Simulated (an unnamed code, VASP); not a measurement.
**LiH in VASP and in the unnamed code**

The input POSCAR:

```
LiH
1.0
    2.5016587112      0.0000000000      0.0000000000
    0.0000000000      2.5016587112      0.0000000000
    0.0000000000      0.0000000000      2.5016587112
Li H
1 1
Direct
    0.0000000000      0.0000000000      0.0000000000
    0.5000000000      0.5000000000      0.5000000000
```

Contents of INCAR.step1:

```
PREC = Accurate
ENCUT = 830
ISMEAR = 0
SIGMA = 0.01
LREAL = False
LASPH = True
NELM = 120
NBANDS = 9
GGA = PE
ALGO = Normal
EDIFF = 1E-5
LWAVE = True
LCHARG = False
GGA_COMPAT = False
```

File INCAR.step2:

```
PREC = Accurate
ENCUT = 830
EDIFF = 1E-6
ISMEAR = 0
SIGMA = 0.01
LREAL = False
LASPH = True
NELM = 120
ALGO = Normal
ISIF = 2
LWAVE = False
LCHARG = True
METAGGA = R2SCAN
LMIXTAU = True
LELF = True
LVHAR = True
NBANDS = 9
ISTART = 1
GGA_COMPAT = False
```

The input KPOINTS:

```
Automatic mesh
0
Gamma
  2 2 2
```

Input for the unnamed code:

```yaml
crystal:
  lattice:
    - [2.5016587112, 0.0, 0.0]
    - [0.0, 2.5016587112, 0.0]
    - [0.0, 0.0, 2.5016587112]
  atoms:
    - { symbol: Li, position: [0.0, 0.0, 0.0] }
    - { symbol: H, position: [0.5, 0.5, 0.5] }
kpoints:
  mp_grid: { grid: [2, 2, 2] }
hamiltonian:
  xc: r2scan
scf:
  occupations: { method: fixed }
  n_extra_bands: 4
output:
  forces: true
  stress: true
  eigenvalues: true
```

Alike in both runs: task single point; functional r2SCAN; k mesh 2 × 2 × 2; no spin polarisation.

|  | VASP | unnamed code |
| --- | --- | --- |
| version | VASP 6.6.1 | unnamed code |
| potentials or method | VASP PAW PBE potentials, release 64 (Li_sv, H) | plane waves |
| plane-wave cutoff (eV) | 830 | 500 |
| occupations | gaussian, width 0.01 eV | fixed |
| valence electrons in the cell | 4 | 4 |

|  | VASP | unnamed code | unnamed code less VASP |
| --- | --- | --- | --- |
| gap on the k mesh at the Fermi level (eV) | 0.91 | 0.72 | -0.196 |
| pressure (GPa) | 13.5 | 14.2 | +0.66 |

VASP's potentials were made for PBE, not for r2SCAN.

The k mesh is coarse, so the values compare programs but aren't converged.

Cost of the runs:

- unnamed code: 0.32 s of wall time on 4 threads of an Arm Neoverse V1, started by `dft run input.yaml --threads 4 --pin off --max-ram 3686MiB --backend cpu --events-out ev --progress --plain --runs-dir out`.

Each run was timed once on a host shared with other jobs, which can slow it. A run may also have computed things that aren't shown. The unnamed code was a development build.
